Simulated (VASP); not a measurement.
A run of VASP 6.6.1 is set up as follows.

INCAR

```
AGGAC = 1.0 ; AGGAX = 1.0
ALDAC = 0.0 ; ALDAX = 1.0
ALGO = Normal ; EDIFF = 1E-6
EDIFFG = -0.01 ; ENCUT = 520
GGA = B5 ; IBRION = 2
ISIF = 2 ; ISMEAR = -1
LASPH = T ; LCHARG = F
LREAL = F ; LWAVE = F
NELM = 100 ; NSW = 80
PREC = Accurate ; SIGMA = 0.01
```

File KPOINTS:

```
k-points
0
Gamma
  1 1 1
```

The input POSCAR:

```
N
1.0
   12.0000000000      0.0000000000      0.0000000000
    0.0000000000     12.3000000000      0.0000000000
    0.0000000000      0.0000000000     12.6000000000
N
2
Direct
    0.5000000000      0.5000000000      0.4563492063
    0.5000000000      0.5000000000      0.5436507937
```

Potentials or basis: VASP PAW PBE potentials, release 64 (N).

Run with:

```console
$ cat potpaw_PBE.64/N/POTCAR > POTCAR
$ mpirun -np 1 vasp_gam > vasp.out
```

Task: Predict the energy gained by relaxing.

Result: 4.6 meV/atom.

Task: Estimate the gap between the frontier levels.

Result: 8.14 eV.

Final structure:
```
N
1.0
    12.00000    0.00000    0.00000
     0.00000   12.30000    0.00000
     0.00000    0.00000   12.60000
N
2
Direct
  0.50000 0.50000 0.45591
  0.50000 0.50000 0.54409
```

Caveat: the standard files for N, O and F lose accuracy on very short bonds.

Cost: the BLYP relaxation behind this (2 atoms in its input) took 14 min on one MPI rank of Intel Xeon 6975P-C. The host was shared with other jobs.
